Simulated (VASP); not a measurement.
Input of a VASP 6.6.1 run:

File INCAR:

```
PREC = Accurate
ENCUT = 520
EDIFF = 1E-6
ISMEAR = 0
SIGMA = 0.1
LREAL = F
LASPH = T
NELM = 150
ALGO = Normal
ISIF = 2
LWAVE = F
LCHARG = F
ISPIN = 2
MAGMOM = 0 1 0 0 0 0 0 0 0 0
LORBIT = 11
LMAXMIX = 4
GGA = PE
NBANDS = 46
```

The input KPOINTS:

```
regular mesh
0
Gamma
  4 4 4
```

POSCAR

```
ScRhC4N4
1.0
    6.0453567383      0.0000000000      0.0000000000
    0.0000000000      6.0453567383      0.0000000000
    0.0000000000      0.0000000000      6.0453567383
Sc Rh C N
1 1 4 4
Direct
    0.5000000000      0.5000000000      0.5000000000
    0.0000000000      0.0000000000      0.0000000000
    0.1884526305      0.1884526305      0.1884526305
    0.1884526305      0.8115473695      0.8115473695
    0.8115473695      0.1884526305      0.8115473695
    0.8115473695      0.8115473695      0.1884526305
    0.3016839049      0.3016839049      0.3016839049
    0.3016839049      0.6983160951      0.6983160951
    0.6983160951      0.3016839049      0.6983160951
    0.6983160951      0.6983160951      0.3016839049
```

Potentials or basis: VASP PAW PBE potentials, release 64 (Sc_sv, Rh_pv, C, N).

The run is started by

```console
$ cat potpaw_PBE.64/Sc_sv/POTCAR potpaw_PBE.64/Rh_pv/POTCAR potpaw_PBE.64/C/POTCAR potpaw_PBE.64/N/POTCAR > POTCAR
$ mpirun -np 1 vasp_std > vasp.out
```

Question: Predict the band gap on the k mesh.

Answer: Zero (filled and empty bands overlap).

Question: What does it give for the site moments?

Answer: Sc +0.01; Rh +1.00; C +0.04; N +0.06 μB.

Question: Predict the pressure.

Answer: 0.4 GPa.

Forces in eV/Å, atoms in the order of the input:
```
Sc   0.000  0.000  0.000
Rh   0.000  0.000  0.000
C   -0.182 -0.182 -0.182
C   -0.182  0.182  0.182
C    0.182 -0.182  0.182
C    0.182  0.182 -0.182
N    0.148  0.148  0.148
N    0.148 -0.148 -0.148
N   -0.148  0.148 -0.148
N   -0.148 -0.148  0.148
```

Time and hardware: the PBE single point behind this (10 atoms in its input) took 1.9 min (wall time) on one MPI rank of Intel Xeon 6975P-C (Granite Rapids). The host was shared, so the time is rough.
